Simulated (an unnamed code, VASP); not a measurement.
## MgSe in VASP and in the unnamed code

File INCAR:

```
PREC = Accurate
ENCUT = 520
EDIFF = 1E-8
ISMEAR = -1
SIGMA = 0.01
LREAL = F
LASPH = T
NELM = 120
ALGO = Normal
ISIF = 2
LWAVE = F
LCHARG = F
GGA = PE
LEFG = T
NBANDS = 16
GGA_COMPAT = F
```

KPOINTS

```
Automatic mesh
0
Gamma
  7 7 4
```

POSCAR

```
MgSe
1.0
    4.1931343649      0.0000000000      0.0000000000
   -2.0965671825      3.6313608815      0.0000000000
    0.0000000000      0.0000000000      6.7709666674
Mg Se
2 2
Direct
    0.6666666667      0.3333333333      0.4983122400
    0.3333333333      0.6666666667      0.9983122400
    0.6666666667      0.3333333333      0.8766877600
    0.3333333333      0.6666666667      0.3766877600
```

Input for the unnamed code:

```yaml
crystal:
  lattice:
    - [4.1931343649, 0.0, 0.0]
    - [-2.0965671825, 3.6313608815, 0.0]
    - [0.0, 0.0, 6.7709666674]
  atoms:
    - { symbol: Mg, position: [0.6666666667, 0.3333333333, 0.49831224] }
    - { symbol: Mg, position: [0.3333333333, 0.6666666667, 0.99831224] }
    - { symbol: Se, position: [0.6666666667, 0.3333333333, 0.87668776] }
    - { symbol: Se, position: [0.3333333333, 0.6666666667, 0.37668776] }
kpoints:
  mp_grid: { grid: [7, 7, 4] }
scf:
  occupations: { method: fermi_dirac, width: 0.01 }
hamiltonian:
  xc: pbe
  pseudopotentials: { kind: all_electron, datasets: crystal }
output:
  forces: true
  stress: true
  eigenvalues: true
  efg: { contact_densities: true }
```

Change from the starting cell: volume scaled by 0.98, crystal datasets.

Alike in both runs: task electric field gradients; functional PBE; k mesh 7 × 7 × 4; occupations fermi-dirac, width 0.01 eV; no spin polarisation.

```csv
,VASP,unnamed code
version,VASP 6.6.1,unnamed code
potentials or method,"VASP PAW PBE potentials, release 64 (Mg, Se), cutoff 520 eV","all-electron PAW with datasets made for the crystal, scalar-relativistic"
```

The unnamed code gave:

```
gap on the k mesh at the Fermi level (eV)            : 2.75
pressure (GPa)                                       : 2.2
rms of the force components (eV/Å)                   : 0.007
size of Vzz on the site where it differs most (V/Å²) : 0.8
```

**Question.** What did VASP give for the same quantities?

**Answer.** gap on the k mesh at the Fermi level (eV): 2.75; pressure (GPa): 2.1; rms of the force components (eV/Å): 0.007; size of Vzz on the site where it differs most (V/Å²): 0.8.

Atom by atom the forces differ by 0.000 eV/Å (rms over components). The unnamed code ran all-electron here, and VASP with PAW potentials.

Cost of the runs:

|  | VASP | unnamed code |
| --- | --- | --- |
| wall time | not given | 7.9 s |
| run on | 1 core | 1 thread |
| processor | Intel Xeon 6975P-C (Granite Rapids) | Arm Neoverse V2 |
| launch command | `mpirun -np 1 vasp_std > vasp.out` | `dft run input.yaml --threads 1 --pin off --max-ram 6144MiB --backend cpu --events-out ev --progress --plain --runs-dir out` |

Each time is that of a single run on a shared host, so it is rough. A time includes anything else that the run computed. The unnamed code was a development build.
